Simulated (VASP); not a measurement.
# AlCo (rocksalt type): single point with PBE

The system is AlCo (rocksalt type).

```
Co Al
1.0
     0.00000    2.39598    2.39598
     2.39598    0.00000    2.39598
     2.39598    2.39598    0.00000
Co Al
1 1
Direct
  0.00000 0.00000 0.00000
  0.50000 0.50000 0.50000
```

| Property | Result |
| --- | --- |
| Program | VASP 6.6.1 |
| Task | single point |
| Functional | PBE |
| Potentials or basis | VASP PAW PBE potentials, release 64 (Co, Al) |
| Cutoff | 520 eV |
| k mesh | 14 × 14 × 14 |
| Occupations | fermi-dirac, width 0.1 eV |
| Spin | no spin polarisation |
| Dipole correction | no |
| Further INCAR settings | ALGO = Normal; EDIFF = 1e-06; NBANDS = 13 |

```
Pressure               : -0.1 GPa
Band gap on the k mesh : zero (bands 6 and 7 overlap by 0.19 eV)
```

Levels at points of the mesh, in eV from the Fermi level:
```
           k point  band 2  band 3  band 4  band 5  band 6  band 7  band 8  band 9  band 10  band 11
(0.00, 0.00, 0.00)   -1.41   -1.41   -1.41   -1.27   -1.27    7.27    7.27    7.27    11.17    11.17
(0.50, 0.00, 0.00)   -5.14   -1.91   -1.91   -0.54   -0.54    0.16    7.21    7.21     8.70     8.70
(0.50, 0.50, 0.00)   -3.31   -2.42   -0.88   -0.34   -0.34    0.67    2.07    2.07     6.62     7.18
```

Wall time 59 s on 1 thread of Intel Xeon 8259CL (shared host), peak memory 0.18 GiB.

Caveat: the run has no spin polarisation. Spin polarisation is off, so any magnetic state and its effect on volume and gap are missing.
